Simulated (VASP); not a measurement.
# Yb (Fm-3m) in VASP: a series of runs

Aim: see how the results for Yb move with the level of theory and the settings. Levels: PBEsol, PBE. Tasks: single point.

Program: VASP 6.6.1. These are calculated values, not measurements. Logs are shortened: lines on timing, memory, paths and dates and some standing lists are left out, and cuts for length are marked.

**1. The cell of the first run**

It takes space group Fm-3m (No. 225, cubic). Conventional cell: a = 5.223 Å, b = 5.223 Å, c = 5.223 Å, α = 90.00°, β = 90.00°, γ = 90.00°. Yb (site symmetry m-3m) has 12 Yb at 3.69 Å within 4.9 Å.

**2. Single point, PBEsol**

INCAR

```
PREC = Accurate
ENCUT = 520
EDIFF = 1E-7
ISMEAR = -1
SIGMA = 0.05
LREAL = False
LASPH = True
NELM = 80
ALGO = Normal
ISIF = 2
LWAVE = False
LCHARG = False
GGA = PS
NBANDS = 18
```

KPOINTS

```
Automatic mesh
0
Gamma
  13 13 13
```

POSCAR

```
Yb
1.0
    0.0000000000      2.6112793414      2.6112793414
    2.6112793414      0.0000000000      2.6112793414
    2.6112793414      2.6112793414      0.0000000000
Yb
1
Direct
    0.0000000000      0.0000000000      0.0000000000
```

Potentials or basis: VASP PAW PBE potentials, release 64 (Yb).

Command:

```
$ cat potpaw_PBE.64/Yb/POTCAR > POTCAR
$ mpirun -np 1 vasp_std > vasp.out
```

OUTCAR:

```text
PREC = Accurate
   ENCUT = 520
   EDIFF = 1E-7
   ISMEAR = -1
   LREAL = False
   LASPH = True
   NELM = 80
   ISIF = 2
   GGA = PS

 ion  position               nearest neighbor table
   1  0.000  0.000  0.000-

  LATTYP: Found a face centered cubic cell.
 ALAT       =     5.2225586828

  Lattice vectors:

 A1 = (   0.0000000000,   2.6112793414,   2.6112793414)
 A2 = (   2.6112793414,   0.0000000000,   2.6112793414)
 A3 = (   2.6112793414,   2.6112793414,   0.0000000000)

Analysis of symmetry for initial positions (statically):
=====================================================================
 Subroutine PRICEL returns:
 Original cell was already a primitive cell.

 Routine SETGRP: Setting up the symmetry group for a
 face centered cubic supercell.

 Subroutine GETGRP returns: Found 48 space group operations
 (whereof 48 operations were pure point group operations)
 out of a pool of 48 trial point group operations.

The static configuration has the point symmetry O_h .

Analysis of symmetry for dynamics (positions and initial velocities):
=====================================================================
 Subroutine PRICEL returns:
 Original cell was already a primitive cell.

 Routine SETGRP: Setting up the symmetry group for a
 face centered cubic supercell.

 Subroutine GETGRP returns: Found 48 space group operations
 (whereof 48 operations were pure point group operations)
 out of a pool of 48 trial point group operations.

The dynamic configuration has the point symmetry O_h .

 Subroutine INISYM returns: Found 48 space group operations
 (whereof 48 operations are pure point group operations),
 and found     1 'primitive' translations

----------------------------------------------------------------------------------------

                                     Primitive cell

  volume of cell :      35.6115

  direct lattice vectors                    reciprocal lattice vectors
     0.000000000  2.611279341  2.611279341    -0.191477025  0.191477025  0.191477025
     2.611279341  0.000000000  2.611279341     0.191477025 -0.191477025  0.191477025
     2.611279341  2.611279341  0.000000000     0.191477025  0.191477025 -0.191477025

[... 71 lines left out ...]
 SYSTEM =  unknown system
   PREC   = accura    normal or accurate (medium, high low for compatibility)
   ISTART =      0    job   : 0-new  1-cont  2-samecut
   ICHARG =      2    charge: 1-file 2-atom 10-const
   ISPIN  =      1    spin polarized calculation?
   LNONCOLLINEAR =      F non collinear calculations
   LSORBIT =      F    spin-orbit coupling
   LASPH  =      T    aspherical Exc in radial PAW
   ENCUT  =  520.0 eV  38.22 Ry    6.18 a.u.   6.87  6.87  6.87*2*pi/ulx,y,z
   NELM   =     80;   NELMIN=  2; NELMDL= -5     # of ELM steps
   EDIFF  = 0.1E-06   stopping-criterion for ELM
   LREAL  =      F    real-space projection
   EDIFFG = 0.1E-05   stopping-criterion for IOM
   NSW    =      0    number of steps for IOM
   IBRION =     -1    ionic relax: 0-MD 1-quasi-New 2-CG
   NFREE  =      0    steps in history (QN), initial steepest desc. (CG)
   ISIF   =      2    stress and relaxation
   ISYM   =      2    0-nonsym 1-usesym 2-fastsym
   POTIM  = 0.5000    time-step for ionic-motion
   TEBEG  =    0.0;   TEEND  =   0.0 temperature during run
   PSTRESS=    0.0 pullay stress
   NELECT =      24.0000    total number of electrons
   NUPDOWN=      -1.0000    fix difference up-down
   EMIN   =  10.00;   EMAX   =-10.00  energy-range for DOS
   EFERMI =   0.00;   METHOD = LEGACY
   ISMEAR =    -1;   SIGMA  =   0.05  broadening in eV -4-tet -1-fermi 0-gaus
   EFERMI_NEDOS =   21; number of points for ismear=-14 and -15
   IALGO  =     38    algorithm
   IMIX   =      4    mixing-type and parameters
     AMIX     =   0.40;   BMIX     =  1.00
     AMIX_MAG =   1.60;   BMIX_MAG =  1.00
  volume/ion in A,a.u.               =      35.61       240.32
  Fermi-wavevector in a.u.,A,eV,Ry     =   1.435319  2.712361 28.029934  2.060142
  Thomas-Fermi vector in A             =   2.554631
   LORBIT       =      0    0 simple, 1 ext, 2 COOP (PROOUT), +10 PAW based schemes
   GGA     = PS    functional components
   LHFCALC =     F    Hartree Fock is set to
   AEXX    =    0.0000 exact exchange contribution
   IVDW    =     0    specifies the selected vdW correction
   LEPSILON=     F    determine dielectric tensor
   LRPA    =     F    only Hartree local field effects (RPA)
 non-spin polarized calculation
  energy-cutoff  :      520.00
  volume of cell :       35.61
 maximum number of plane-waves:       972
   NGX = 13   NGY = 13   NGZ = 13

 number of electron      24.0000013 magnetization

 Free energy of the ion-electron system (eV)
  ---------------------------------------------------
  ext. energy  EPLUGINS =         0.00000000
  ---------------------------------------------------
  free energy    TOTEN  =        -3.90522514 eV

  energy without entropy =       -3.89252297  energy(sigma->0) =       -3.89887405

 E-fermi :   1.5059     XC(G=0):  -9.6048

 val. band max:        1.4809456387   @ k =  -0.3077   0.3846   0.1538
 cond. band min:       1.5177258646   @ k =  -0.3846   0.3077   0.0769
 fundamental gap:      0.0367802258
 Fermi energy:         1.5059072582

 k-point     1 :       0.0000    0.0000    0.0000
  band No.  band energies     occupation
      1     -50.2379      2.00000
      2     -22.4099      2.00000
      3     -22.4099      2.00000
      4     -22.4099      2.00000
      5      -3.7164      2.00000
      6       1.0031      1.99991
[... 481 lines left out ...]
      5      -0.3482      2.00000
      6       1.0455      1.99980
[... 10 lines left out ...]
     17       8.1122      0.00000
     18       9.0030      0.00000

 [... further k-points ...]

------------------------ aborting loop because EDIFF is reached ----------------------------------------

  FORCE on cell =-STRESS in cart. coord.  units (eV):
  Direction    XX          YY          ZZ          XY          YZ          ZX
  --------------------------------------------------------------------------------------
  -------------------------------------------------------------------------------------
  Total       -0.4486003     -0.4486003     -0.4486003      0.0000000     -0.0000000      0.0000000
  in kB      -20.1827428    -20.1827428    -20.1827428      0.0000000     -0.0000000      0.0000000
  external PRESSURE =     -20.1827428 kB  Pullay stress =       0.0000000 kB

 VOLUME and BASIS-vectors are now :
 -----------------------------------------------------------------------------
  energy-cutoff  :      520.00
  volume of cell :       35.61
      direct lattice vectors                 reciprocal lattice vectors
     0.000000000  2.611279341  2.611279341    -0.191477025  0.191477025  0.191477025
     2.611279341  0.000000000  2.611279341     0.191477025 -0.191477025  0.191477025
     2.611279341  2.611279341  0.000000000     0.191477025  0.191477025 -0.191477025

 POSITION                                       TOTAL-FORCE (eV/Angst)
 -----------------------------------------------------------------------------------
      0.00000      0.00000      0.00000         0.000000      0.000000      0.000000
 -----------------------------------------------------------------------------------
    total drift:                               -0.000000     -0.000000     -0.000000

  FREE ENERGIE OF THE ION-ELECTRON SYSTEM (eV)
  ---------------------------------------------------
  free  energy   TOTEN  =        -3.9052251397 eV

  energy  without entropy=       -3.8925229651  energy(sigma->0) =       -3.89887405
```

stdout:

```text
POSCAR found type information on POSCAR Yb
 POSCAR found :  1 types and       1 ions
 scaLAPACK will be used
 -----------------------------------------------------------------------------
|                                                                             |
|                                                                             |
|     You enforced a specific xc type in the INCAR file but a different       |
|     I HOPE YOU KNOW WHAT YOU ARE DOING!                                     |
|                                                                             |
 -----------------------------------------------------------------------------

 LDA part: xc-table for (Slater+PW92), standard interpolation
 POSCAR, INCAR and KPOINTS ok, starting setup
 FFT: planning ... GRIDC
 FFT: planning ... GRID_SOFT
 FFT: planning ... GRID
 WAVECAR not read
 entering main loop
```

Wall time 2.2 min (1 thread of Intel Xeon Platinum 8488C (Sapphire Rapids), shared host); peak memory 0.21 GiB.

Results:

- Free energy: -3.9052 eV
- Pressure: -2.0 GPa

Levels at points of the mesh, in eV from the Fermi level:
| k point | band 9 | band 10 | band 11 | band 12 | band 13 | band 14 | band 15 | band 16 |
| --- | --- | --- | --- | --- | --- | --- | --- | --- |
| (0.00, 0.00, 0.00) | -0.40 | -0.30 | -0.30 | -0.30 | 2.82 | 2.82 | 2.82 | 4.96 |

Caveat: the PAW data sets were made with another functional, which shifts forces and pressure a little; spin-orbit coupling is left out, which moves the levels of the heavy elements. Spin polarisation is off, so any magnetic state and its effect on volume and gap are missing.

**3. Single point, PBE, non-collinear spin, zero start, spin-orbit coupling**

INCAR

```
SYSTEM = Yb
  PREC = Accurate
  ENCUT = 520
  EDIFF = 1E-6
  ISMEAR = -1
  SIGMA = 0.05
  LREAL = .FALSE.
  LASPH = .TRUE.
  NELM = 150
  ALGO = Normal
  ISIF = 2
  LWAVE = .FALSE.
  LCHARG = .TRUE.
  LNONCOLLINEAR = .TRUE.
  MAGMOM = 0 0 0
  LORBIT = 11
  LSORBIT = .TRUE.
  GGA_COMPAT = .FALSE.
  LORBMOM = .TRUE.
  LMAXMIX = 6
  GGA = PE
  LVHAR = .TRUE.
  NBANDS = 35
```

KPOINTS

```
Automatic mesh
0
G
  13 13 13
  0 0 0
```

POSCAR is that of step 2.

Potentials or basis: VASP PAW PBE potentials, release 64 (Yb).

Command:

```
$ cat potpaw_PBE.64/Yb/POTCAR > POTCAR
$ mpirun -np 1 vasp_ncl > vasp.out
```

It took 5.4 min on 1 thread of Intel Xeon Platinum 8488C (Sapphire Rapids), shared host; peak memory 0.35 GiB.

The run converged. Its results:

* Free energy: -4.4965 eV
* Pressure: -4.5 GPa
* Net moment: 0.00 μB per cell
* Valence electrons inside the program's atomic spheres: Yb 22.20

Moments on the atoms (μB; x, y, z):
```
Yb  0.00 0.00 0.00
```

Caveat: the cell stands under tension.
